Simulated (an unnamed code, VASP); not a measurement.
Sn2S: VASP beside the unnamed code

```
Sn S
1.0
     0.00000    3.28590    3.28590
     3.28590    0.00000    3.28590
     3.28590    3.28590    0.00000
Sn S
2 1
Cartesian
  1.6429 1.6429 1.6429
  4.9288 4.9288 4.9288
  0.0000 0.0000 0.0000
```

Alike in both runs: task relaxation of cell and atoms; functional PBE; k mesh 4 × 4 × 4; occupations gaussian, width 0.1 eV; no spin polarisation.

|  | VASP | unnamed code |
| --- | --- | --- |
| version | VASP 6.6.1 | unnamed code |
| potentials or method | VASP PAW PBE potentials, release 64 (Sn_d, S), cutoff 600 eV | scalar-relativistic, plane waves, PAW |
| valence electrons in the cell | 34 | 34 |

|  | VASP | unnamed code | unnamed code less VASP |
| --- | --- | --- | --- |
| gap on the k mesh at the Fermi level, each at its own relaxed structure (eV) | none | none | - |
| relaxed volume (Å³/atom) | 28.07 | 27.98 | -0.093 |
| relaxed cell length with the largest relative difference (Å) | 4.920 | 4.915 | -0.0055 |

A gap of «none» marks a metal or a gap that the smearing closes.

The k mesh is coarse, so the values compare programs but aren't converged. Noted on VASP's run: the volume moved by over 15 %.

How long it took:

|  | VASP | unnamed code |
| --- | --- | --- |
| wall time | not given | 6.6 s |
| run on | 1 core | 1 thread |
| processor | Intel Xeon Platinum 8259CL (Skylake/Cascade Lake) | Intel Xeon Platinum 8488C (Sapphire Rapids) |
| launch command | `mpirun -np 1 vasp_std > vasp.out` | `dft run input.yaml --threads 1 --pin off --max-ram 2560MiB --backend cpu --events-out ev --progress --plain --runs-dir out` |

Each run was timed once on a shared host, so it is rough. The unnamed code's time covers its whole relaxation, of 4 steps. The unnamed code was a development build.
